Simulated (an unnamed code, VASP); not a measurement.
## SnSe2: VASP beside the unnamed code

```
Sn Se
1.0
     3.69600    0.00000    0.00000
    -1.84800    3.20083    0.00000
     0.00000    0.00000    6.98350
Sn Se
1 2
Direct
  0.00000 0.00000 0.00000
  0.33333 0.66667 0.26513
  0.66667 0.33333 0.73487
```

Alike in both runs: task single point; functional PBE; dispersion D3(BJ); k mesh 12 × 12 × 6; occupations gaussian, width 0.03 eV; no spin polarisation.

|  | VASP | unnamed code |
| --- | --- | --- |
| version | VASP 6.6.1 | unnamed code |
| potentials or method | VASP PAW PBE potentials, release 64 (Sn_d, Se) | scalar-relativistic, plane waves, PAW |
| plane-wave cutoff (eV) | 500 | 420 |
| valence electrons in the cell | 26 | 46 |

```csv
,VASP,unnamed code,unnamed code less VASP
gap on the k mesh at the Fermi level (eV),none,none,-
pressure (GPa),-3.7,-3.8,-0.04
"traceless stress, the component that is largest in VASP (GPa)",-8.78,-8.82,-0.031
rms of the force components (eV/Å),0.692,0.697,+0.0049
```

Atom by atom the forces differ by 0.005 eV/Å (rms over components). A gap of «none» marks a metal or a gap that the smearing closes. VASP's potentials hold 26 valence electrons a cell and the unnamed code's 46, so a difference there can come from the potentials and not from the codes.

Time and hardware:

- unnamed code: 7.4 s of wall time on 1 thread of an Intel Xeon 6975P-C (Granite Rapids), started by `dft run input.yaml --threads 1 --pin off --max-ram 2048MiB --backend cpu --events-out ev --progress --plain --runs-dir out`.

Each run was timed once on a host shared with other jobs, which can slow it. A run may also have computed things that aren't shown. The unnamed code was a development build.
